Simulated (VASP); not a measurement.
Write the native input for VASP 6.6.1 that does the following.

| Quantity | Value |
| --- | --- |
| Task | single point |
| Functional | LDA |
| Potentials or basis | VASP PAW LDA potentials, release 64 (La) |
| Cutoff | 520 eV |
| k mesh | 10 × 10 × 3 |
| Occupations | methfessel-paxton, width 0.03 eV |
| Spin | no spin polarisation |
| Dipole correction | no |
| Further INCAR settings | ALGO = Normal; EDIFF = 1e-06; NBANDS = 30 |

The structure of La lies in POSCAR:

```
La
1.0
    3.5996230182      0.0000000000      0.0000000000
   -1.7998115091      3.1173649778      0.0000000000
    0.0000000000      0.0000000000     11.5524372057
La
4
Direct
    0.0000000000      1.0000000000      0.0000000000
    1.0000000000      1.0000000000      0.5000000000
    0.3333333333      0.6666666667      0.7500000000
    0.6666666667      0.3333333333      0.2500000000
```

These files were run (other wordings do the same):

INCAR

```
SYSTEM = La
PREC = Accurate ; ENCUT = 520
EDIFF = 1E-6 ; ISMEAR = 1
SIGMA = 0.03 ; LREAL = .FALSE.
LASPH = .TRUE. ; NELM = 100
ALGO = Normal ; ISIF = 2
LWAVE = .FALSE. ; LCHARG = .FALSE.
GGA = CA ; NBANDS = 30
```

KPOINTS

```
Automatic mesh
0
G
  10 10 3
  0 0 0
```

Potentials or basis: VASP PAW LDA potentials, release 64 (La).

Command:

```bash
$ cat potpaw_LDA.64/La/POTCAR > POTCAR
$ mpirun -np 1 vasp_std > vasp.out
```

It gave:

| Property | Result |
| --- | --- |
| Pressure | -0.2 GPa |
| Band gap on the k mesh | zero (bands 22 and 23 overlap by 1.10 eV) |

Caveat: spin-orbit coupling is left out, which moves the levels of the heavy elements.

Wall time 3.5 min on 1 thread of Intel Xeon 8259CL, with other jobs on the host, peak memory 0.26 GiB.
